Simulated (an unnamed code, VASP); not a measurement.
Two plane-wave programs on KI

INCAR

```
SYSTEM = KI
  PREC = Accurate
  ENCUT = 400
  EDIFF = 1E-8
  ISMEAR = -1
  SIGMA = 0.01
  LREAL = .False.
  LASPH = .True.
  NELM = 120
  ALGO = Normal
  ISIF = 2
  LWAVE = .False.
  LCHARG = .False.
  GGA = PS
  LEFG = .True.
  NBANDS = 15
  GGA_COMPAT = .False.
```

The input KPOINTS:

```
regular mesh
0
Gamma
  8 8 8
  0 0 0
```

File POSCAR:

```
KI
1.0
    0.0352455000      3.5421727500      3.5421727500
    3.5421727500      0.0352455000      3.5421727500
    3.5421727500      3.5421727500      0.0352455000
K I
1 1
Direct
    0.0000000000      0.0000000000      0.0000000000
    0.5000000000      0.5000000000      0.5000000000
```

Input for the unnamed code:

```yaml
crystal:
  lattice:
    - [0.0352455, 3.54217275, 3.54217275]
    - [3.54217275, 0.0352455, 3.54217275]
    - [3.54217275, 3.54217275, 0.0352455]
  atoms:
    - { symbol: K, position: [0.0, 0.0, 0.0] }
    - { symbol: I, position: [0.5, 0.5, 0.5] }
kpoints:
  mp_grid: { grid: [8, 8, 8] }
scf:
  occupations: { method: fermi_dirac, width: 0.01 }
hamiltonian:
  xc: pbesol
  pseudopotentials: { kind: paw }
output:
  forces: true
  stress: true
  eigenvalues: true
  efg: { contact_densities: true }
```

Change from the starting cell: equal xy, yz and zx shear strains of +1 %, PAW files.

Alike in both runs: task electric field gradients; functional PBEsol; k mesh 8 × 8 × 8; occupations fermi-dirac, width 0.01 eV; no spin polarisation.

|  | VASP | unnamed code |
| --- | --- | --- |
| version | VASP 6.6.1 | unnamed code |
| potentials or method | VASP PAW PBE potentials, release 64 (K_sv, I) | PAW with the unnamed code's default frozen-core files, scalar-relativistic |
| plane-wave cutoff (eV) | 400 | 420 |
| valence electrons in the cell | 16 | 26 |

```tsv
	VASP	unnamed code	unnamed code less VASP
gap on the k mesh at the Fermi level (eV)	3.81	3.82	+0.004
pressure (GPa)	-0.2	-0.2	-0.03
size of Vzz on the site where it differs most (V/Å²)	5.1	5.3	+0.20
```

VASP's potentials were made for PBE, not for PBEsol. VASP's potentials hold 16 valence electrons a cell and the unnamed code's 26, so a difference there can come from the potentials and not from the codes.

Neither program's run includes spin-orbit coupling.

How long it took:

- unnamed code: 5.5 s of wall time on 1 thread of an Intel Xeon Platinum 8375C (Ice Lake), started by `dft run input.yaml --threads 1 --pin off --max-ram 3072MiB --backend cpu --events-out ev --progress --plain --runs-dir out`.

Each time is that of a single run on a shared host, so it is rough. A run may also have computed things that aren't shown. The unnamed code was a development build.
